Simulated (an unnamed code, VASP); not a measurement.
# Two plane-wave programs on Mo2As

```xyz
3
Lattice="1.5318 0.8844 5.9390 -1.5318 0.8844 5.9390 0.0000 -1.7688 5.9390" Properties=species:S:1:pos:R:3 pbc="T T T"
Mo    0.0000    0.0000   13.8423
Mo    0.0000    0.0000    3.9746
As    0.0000    0.0000    0.0000
```

Alike in both runs: functional PBE; k mesh 18 × 18 × 18; occupations gaussian, width 0.1 eV; no spin polarisation.

The unnamed code relaxed the structure, and its values are those at the end. VASP's run is a single point on that final structure, the one shown.

|  | VASP | unnamed code |
| --- | --- | --- |
| version | VASP 6.6.1 | unnamed code |
| potentials or method | VASP PAW PBE potentials, release 64 (Mo_sv, As) | scalar-relativistic, plane waves, PAW |
| plane-wave cutoff (eV) | 520 | 420 |
| valence electrons in the cell | 33 | 43 |

The unnamed code gave:

```
gap on the k mesh at the Fermi level (eV) : none
pressure (GPa)                            : 0.0
```

Q: Which values does VASP return?

A: gap on the k mesh at the Fermi level (eV): none; pressure (GPa): 0.4.

A gap of «none» marks a metal or a gap that the smearing closes. VASP's potentials hold 33 valence electrons a cell and the unnamed code's 43, so a difference there can come from the potentials and not from the codes.

How long it took:

- unnamed code: 218 s of wall time on 1 thread of an Arm Neoverse V2, started by `dft run input.yaml --threads 1 --pin off --max-ram 2560MiB --backend cpu --events-out ev --progress --plain --runs-dir out`.

Each run was timed once on a host shared with other jobs, which can slow it. The unnamed code's time covers its whole relaxation, of 6 steps. The unnamed code was a development build. These times show the scale of the cost.
